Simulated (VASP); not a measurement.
Fe:

```xyz
1
Lattice="0.0000 1.9417 1.9651 1.4984 0.0000 1.9651 1.4984 1.9417 0.0000" Properties=species:S:1:pos:R:3 pbc="T T T"
Fe    0.0000    0.0000    0.0000
```

Base run:

```yaml
Program: VASP 6.6.1
Functional: r2SCAN
Potentials_or_basis: VASP PAW PBE potentials, release 64 (Fe)
Cutoff: 660 eV
k_mesh: 14 × 14 × 14
Occupations: fermi-dirac, width 0.1 eV
Spin: collinear spin, ferromagnetic start
Starting_moments: "[3.0] μB"
Hubbard_terms: Fe d U = 1.5 eV
```

Its results: pressure 12.4 GPa; net moment 2.78 μB per cell; site moments Fe +2.86 μB.

Task: The run is repeated on the same cell with these changes: hubbard terms from Fe d U = 1.5 eV to Fe d U = 3.0 eV. What comes out?

Result: Pressure 16.8 GPa; net moment 2.83 μB per cell; site moments Fe +2.94 μB.

Caveats: the PAW data sets were made with another functional, which shifts forces and pressure a little; the U is typed as a test and isn't derived for this compound; the cell stands under pressure (at least some runs); the stress differs along the axes, from 13 to 22 GPa (at least some runs).

Timing: of two timed runs behind this (r2SCAN+U single point), the shorter needed 22 min of wall time and the longer 33 min, on one MPI rank of virtual AMD Turin. Launch command: `mpirun -np 1 vasp_std > vasp.out`. The hosts were shared with other jobs.
